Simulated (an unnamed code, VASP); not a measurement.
# Cu5Mo in VASP and in the unnamed code

The input POSCAR:

```
Cu5Mo
1.0
    2.6070301736      0.0000000000      0.0000000000
    0.0000000000      2.6070301736      0.0000000000
    0.0000000000      0.0000000000     22.3171078784
Cu Mo
10 2
Direct
    0.5000000000      0.0000000000      0.6982829660
    0.0000000000      0.5000000000      0.6190452777
    0.5000000000      0.0000000000      0.5396728259
    0.5000000000      0.0000000000      0.8575581253
    0.0000000000      0.5000000000      0.7775516178
    0.0000000000      0.5000000000      0.1424418747
    0.5000000000      0.0000000000      0.2224483822
    0.0000000000      0.5000000000      0.3017170340
    0.5000000000      0.0000000000      0.3809547223
    0.0000000000      0.5000000000      0.4603271741
    0.0000000000      0.5000000000      0.9478220479
    0.5000000000      0.0000000000      0.0521779521
```

Contents of INCAR.step1:

```
SYSTEM = Cu5Mo
PREC = Accurate
ENCUT = 660
ISMEAR = 0
SIGMA = 0.1
LREAL = .False.
LASPH = .True.
NELM = 120
NBANDS = 81
GGA = PE
ALGO = Normal
EDIFF = 1E-5
LWAVE = .True.
LCHARG = .False.
GGA_COMPAT = .False.
KPAR = 4
```

The input INCAR.step2:

```
SYSTEM = Cu5Mo
PREC = Accurate
ENCUT = 660
EDIFF = 1E-6
ISMEAR = 0
SIGMA = 0.1
LREAL = .False.
LASPH = .True.
NELM = 120
ALGO = Normal
ISIF = 2
LWAVE = .False.
LCHARG = .True.
METAGGA = R2SCAN
LMIXTAU = .True.
LVHAR = .True.
NBANDS = 81
ISTART = 1
GGA_COMPAT = .False.
KPAR = 4
```

KPOINTS

```
regular mesh
0
Gamma
  12 12 2
  0 0 0
```

Input for the unnamed code:

```yaml
crystal:
  lattice:
    - [2.6070301736, 0.0, 0.0]
    - [0.0, 2.6070301736, 0.0]
    - [0.0, 0.0, 22.3171078784]
  atoms:
    - { symbol: Cu, position: [0.5, 0.0, 0.698282966] }
    - { symbol: Cu, position: [0.0, 0.5, 0.6190452777] }
    - { symbol: Cu, position: [0.5, 0.0, 0.5396728259] }
    - { symbol: Cu, position: [0.5, 0.0, 0.8575581253] }
    - { symbol: Cu, position: [0.0, 0.5, 0.7775516178] }
    - { symbol: Cu, position: [0.0, 0.5, 0.1424418747] }
    - { symbol: Cu, position: [0.5, 0.0, 0.2224483822] }
    - { symbol: Cu, position: [0.0, 0.5, 0.301717034] }
    - { symbol: Cu, position: [0.5, 0.0, 0.3809547223] }
    - { symbol: Cu, position: [0.0, 0.5, 0.4603271741] }
    - { symbol: Mo, position: [0.0, 0.5, 0.9478220479] }
    - { symbol: Mo, position: [0.5, 0.0, 0.0521779521] }
basis:
  ecutwfc: 500
kpoints:
  mp_grid: { grid: [12, 12, 2] }
  band_path:
    path:
      - [[0.0, 0.0, 0.0], [0.0, 0.5, 0.0], [0.5, 0.5, 0.0], [0.0, 0.0, 0.0], [0.0, 0.0, 0.5], [0.0, 0.5, 0.5], [0.5, 0.5, 0.5], [0.0, 0.0, 0.5]]
      - [[0.0, 0.5, 0.0], [0.0, 0.5, 0.5]]
      - [[0.5, 0.5, 0.0], [0.5, 0.5, 0.5]]
    npoints: 10
hamiltonian:
  xc: r2scan
scf:
  occupations: { method: gaussian, width: 0.1 }
  n_extra_bands: 30
output:
  forces: true
  stress: true
  eigenvalues: true
  populations: true
  dos: { projected: true, de: 0.02, nscf_kmesh: { grid: [15, 15, 3] } }
  bader: false
  write_density: true
  write_potential: true
  elf: true
  volumetric_format: npy
```

Alike in both runs: task single point; functional r2SCAN; k mesh 12 × 12 × 2; occupations gaussian, width 0.1 eV; no spin polarisation.

|  | VASP | unnamed code |
| --- | --- | --- |
| version | VASP 6.6.1 | unnamed code |
| potentials or method | VASP PAW PBE potentials, release 64 (Cu, Mo_sv) | scalar-relativistic, plane waves, PAW |
| plane-wave cutoff (eV) | 660 | 500 |
| valence electrons in the cell | 138 | 218 |

```tsv
	VASP	unnamed code	unnamed code less VASP
gap on the k mesh at the Fermi level (eV)	none	none	-
pressure (GPa)	-5.1	-5.6	-0.59
rms of the force components (eV/Å)	0.035	0.032	-0.0031
```

VASP's potentials were made for PBE, not for r2SCAN. Atom by atom the forces differ by 0.006 eV/Å (rms over components). A gap of «none» marks a metal or a gap that the smearing closes. VASP's potentials hold 138 valence electrons a cell and the unnamed code's 218, so a difference there can come from the potentials and not from the codes.

How long it took:

|  | VASP | unnamed code |
| --- | --- | --- |
| wall time | not given | 5.1 min |
| run on | 4 cores (one MPI rank each) | 1 thread |
| processor | AMD EPYC 9R45 (Zen 5) | Intel Xeon Platinum 8488C (Sapphire Rapids) |
| launch command | `mpirun -np 4 vasp_std > vasp.out` | `dft run input.yaml --threads 1 --pin off --max-ram 2560MiB --backend cpu --events-out ev --progress --plain --runs-dir out` |

Each run was timed once on a host shared with other jobs, which can slow it. A run may also have computed things that aren't shown. The unnamed code was a development build.
